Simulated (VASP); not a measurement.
Set up this calculation in VASP 6.6.1, as the native input.

```
Task                   : single point
Functional             : PBE
Potentials or basis    : VASP PAW PBE potentials, release 64 (Be)
Cutoff                 : 520 eV
k mesh                 : 5 × 5 × 3
Occupations            : gaussian, width 0.15 eV
Spin                   : no spin polarisation
Dipole correction      : no
Further INCAR settings : LREAL = Auto; ALGO = Normal; EDIFF = 1e-07; NBANDS = 31
```

The structure of Be (a cell with a defect) lies in POSCAR:

```
Be
1.0
   -2.2900000000     -3.9663960000      0.0000000000
    3.4350000000     -1.9831980000      0.0000000000
    0.0000000000      0.0000000000      7.1768600000
Be
17
Direct
    0.7507884562      0.4895204051      0.0037265641
    0.4455751036      0.2003997309      0.2144028009
    0.8478115088      0.6053527745      0.5065473076
    0.5429465456      0.3158312500      0.7174701973
    0.5267786241     -0.0266006903     -0.0321288218
    0.1469340381      0.9029443944      0.3602331121
    0.5075348498     -0.0686876639      0.4803989855
    0.2366112105      0.8204844859      0.7073192958
    0.2825989436      0.4657535365     -0.0364903858
    0.0070028296      0.3822715685      0.2475698882
    0.2868718159      0.4240826349      0.4734565587
    0.0114247182      0.3395373374      0.7575473270
    0.0579611961     -0.0153065941      0.0144543453
    0.7860449569      0.8751471418      0.2408588530
   -0.1086953534      0.1130101460      0.5258692743
    0.7685835102      0.8333529002      0.7536878269
    0.4028438461      0.6926262420      0.1948721708
```

These files were run (other wordings do the same):

INCAR

```
PREC = Accurate
ENCUT = 520
EDIFF = 1E-7
ISMEAR = 0
SIGMA = 0.15
LREAL = Auto
LASPH = True
NELM = 60
ALGO = Normal
ISIF = 2
LWAVE = False
LCHARG = False
GGA = PE
NBANDS = 31
```

KPOINTS

```
Automatic mesh
0
Gamma
  5 5 3
```

Potentials or basis: VASP PAW PBE potentials, release 64 (Be).

The run is started by

```console
$ cat potpaw_PBE.64/Be/POTCAR > POTCAR
$ mpirun -np 1 vasp_std > vasp.out
```

Results of the run:

```yaml
Pressure: 12.1 GPa
Largest_force: 0.035 eV/Å
Band_gap_on_the_k_mesh: zero (band 17 reaches 7.61 eV, above the bottom of band 18 at 6.54 eV)
```

It took 4.1 min on 1 thread of Intel(R) Xeon(R) Platinum 8488C (Sapphire Rapids) (shared host), peak memory 0.27 GiB.
